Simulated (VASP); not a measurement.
MnSe, 2 atoms in the cell. The structure is tetragonal, space group I-4m2 (No. 119). The conventional cell has a = 4.115 Å, b = 4.115 Å, c = 6.082 Å, α = 90.00°, β = 90.00°, γ = 90.00°. Within 3.4 Å of Mn (site symmetry -4m2) lie 4 Se at 2.56 Å. Within 3.4 Å of Se (site symmetry -4m2) lie 4 Mn at 2.56 Å.  This cell differs from its parent crystal: strain +0.0450 x Voigt [0, 0, 1, 0, 0, 0].

```yaml
Program: VASP 6.6.1
Task: single point
Functional: r2SCAN
Potentials_or_basis: VASP PAW PBE potentials, release 64 (Mn_pv, Se)
Cutoff: 520 eV
k_mesh: 10 × 10 × 10
Occupations: gaussian, width 0.05 eV
Spin: collinear spin, ferromagnetic start
Starting_moments: "[4.8, 0.0] μB"
Dipole_correction: no
Further_INCAR_settings: ALGO = Normal; EDIFF = 1e-06; NBANDS = 20
```

Potentials or basis: VASP PAW PBE potentials, release 64 (Mn_pv, Se).

Launch:

```bash
$ cat potpaw_PBE.64/Mn_pv/POTCAR potpaw_PBE.64/Se/POTCAR > POTCAR
$ cp INCAR.step1 INCAR
$ mpirun -np 1 vasp_std > vasp.out
$ cp INCAR.step2 INCAR
$ mpirun -np 1 vasp_std > vasp.out
```

Hardware: 1 thread of Oxide Virtual Turin-like Processor, with other jobs on the host.

Problem. Estimate the wall time of this run.

Solution. Run time: 16 min on 1 thread of Oxide Virtual Turin-like Processor, with other jobs on the host, peak memory 0.3 GiB. Counts: k points 102.
